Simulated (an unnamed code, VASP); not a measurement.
**Ga2S: VASP beside the unnamed code**

```
Ga S
1.0
     4.92776    0.00000    0.00000
    -2.46388    4.26756    0.00000
     0.00000    0.00000    2.70753
Ga S
2 1
Direct
  0.33333 0.66667 0.50000
  0.66667 0.33333 0.50000
  0.00000 0.00000 0.50000
```

Alike in both runs: task relaxation of cell and atoms; functional PBE; k mesh 12 × 12 × 18; occupations gaussian, width 0.1 eV; no spin polarisation.

```csv
,VASP,unnamed code
version,VASP 6.6.1,unnamed code
potentials or method,"VASP PAW PBE potentials, release 64 (Ga_d, S)","scalar-relativistic, plane waves, PAW"
plane-wave cutoff (eV),600,420
valence electrons in the cell,32,32
```

```tsv
	VASP	unnamed code	unnamed code less VASP
gap on the k mesh at the Fermi level, each at its own relaxed structure (eV)	none	none	-
relaxed volume (Å³/atom)	18.64	18.65	+0.006
relaxed length of the cell vector where the two differ most in proportion (Å)	5.056	5.057	+0.0012
```

A gap of «none» marks a metal or a gap that the smearing closes.

Run times:

|  | VASP | unnamed code |
| --- | --- | --- |
| wall time | not given | 66 s |
| run on | 1 core | 1 thread |
| processor | Intel Xeon 6975P-C (Granite Rapids) | Intel Xeon Platinum 8488C (Sapphire Rapids) |
| launch command | `mpirun -np 1 vasp_std > vasp.out` | `dft run input.yaml --threads 1 --pin off --max-ram 2048MiB --backend cpu --events-out ev --progress --plain --runs-dir out` |

Each time is that of a single run on a shared host, so it is rough. The unnamed code's time covers its whole relaxation, of 7 steps. The unnamed code was a development build.
